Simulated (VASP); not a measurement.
WC, 2 atoms in the cell. It takes space group P-6m2 (No. 187, hexagonal). Conventional cell: a = 2.923 Å, b = 2.923 Å, c = 2.846 Å, α = 90.00°, β = 90.00°, γ = 120.00°. Within 3.0 Å of W (site symmetry -6m2) lie 6 C at 2.21 Å and 8 W at 2.85 to 2.92 Å. Within 3.0 Å of C (site symmetry -6m2) lie 6 W at 2.21 Å and 8 C at 2.85 to 2.92 Å. 

* Program: VASP 6.6.1
* Task: single point
* Functional: PBE
* Potentials or basis: VASP PAW PBE potentials, release 64 (W_sv, C_h)
* Cutoff: 1300 eV
* k mesh: 18 × 18 × 14
* Occupations: fermi-dirac, width 0.15 eV
* Spin: no spin polarisation
* Dipole correction: no
* Further INCAR settings: ALGO = Normal; EDIFF = 1e-06; NBANDS = 16

Potentials or basis: VASP PAW PBE potentials, release 64 (W_sv, C_h).

Run with:

```console
$ cat potpaw_PBE.64/W_sv/POTCAR potpaw_PBE.64/C_h/POTCAR > POTCAR
$ mpirun -np 1 vasp_std > vasp.out
```

Hardware: 1 thread of AMD EPYC 7R43 64-Core Processor (Zen 3), on a shared host.

How long does it take, and how much memory?

Run time: 5.2 min on 1 thread of AMD EPYC 7R43 64-Core Processor (Zen 3), on a shared host, peak memory 0.48 GiB. Counts: scf iterations 13, k points 296.
